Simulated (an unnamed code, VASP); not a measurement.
## Nb3GaSe2: VASP beside the unnamed code

```
Nb Ga Se
1.0
     3.40394    0.00000    0.00000
     0.00000    3.40394    0.00000
     0.00000    0.00000   10.09441
Nb Ga Se
3 1 2
Direct
  0.00000 0.00000 0.66068
  0.00000 0.00000 0.33932
  0.50000 0.50000 0.50000
  0.00000 0.00000 0.00000
  0.50000 0.50000 0.77973
  0.50000 0.50000 0.22027
```

Change from the starting cell: species swapped into the Er2Mg3Ru type (P4/mmm, No. 123).

Alike in both runs: functional PBE; k mesh 6 × 6 × 2; occupations gaussian, width 0.1 eV; no spin polarisation.

The unnamed code relaxed the structure, and its values are those at the end. VASP's run is a single point on that final structure, the one shown.

|  | VASP | unnamed code |
| --- | --- | --- |
| version | VASP 6.6.1 | unnamed code |
| potentials or method | VASP PAW PBE potentials, release 64 (Nb_sv, Ga_d, Se) | scalar-relativistic, plane waves, PAW |
| plane-wave cutoff (eV) | 520 | 420 |
| valence electrons in the cell | 64 | 84 |

VASP gave:

| Item | Value |
| --- | --- |
| gap on the k mesh at the Fermi level (eV) | none |
| pressure (GPa) | -0.2 |
| rms of the force components (eV/Å) | 0.008 |

Task: Estimate the unnamed code's values.

Result: gap on the k mesh at the Fermi level (eV): none; pressure (GPa): -0.1; rms of the force components (eV/Å): 0.005.

A gap of «none» marks a metal or a gap that the smearing closes. VASP's potentials hold 64 valence electrons a cell and the unnamed code's 84, so a difference there can come from the potentials and not from the codes.

Time and hardware:

|  | VASP | unnamed code |
| --- | --- | --- |
| wall time | not given | 299 s |
| run on | 1 core | 1 thread |
| processor | Intel Xeon 6975P-C (Granite Rapids) | AMD EPYC (Zen 3) |
| launch command | `mpirun -np 1 vasp_std > vasp.out` | `dft run input.yaml --threads 1 --pin off --max-ram 2560MiB --backend cpu --events-out ev --progress --plain --runs-dir out` |

Each time is that of a single run on a host shared with other jobs, which can slow it. The unnamed code's time covers its whole relaxation, of 12 steps. The unnamed code was a development build. These times show the scale of the cost.
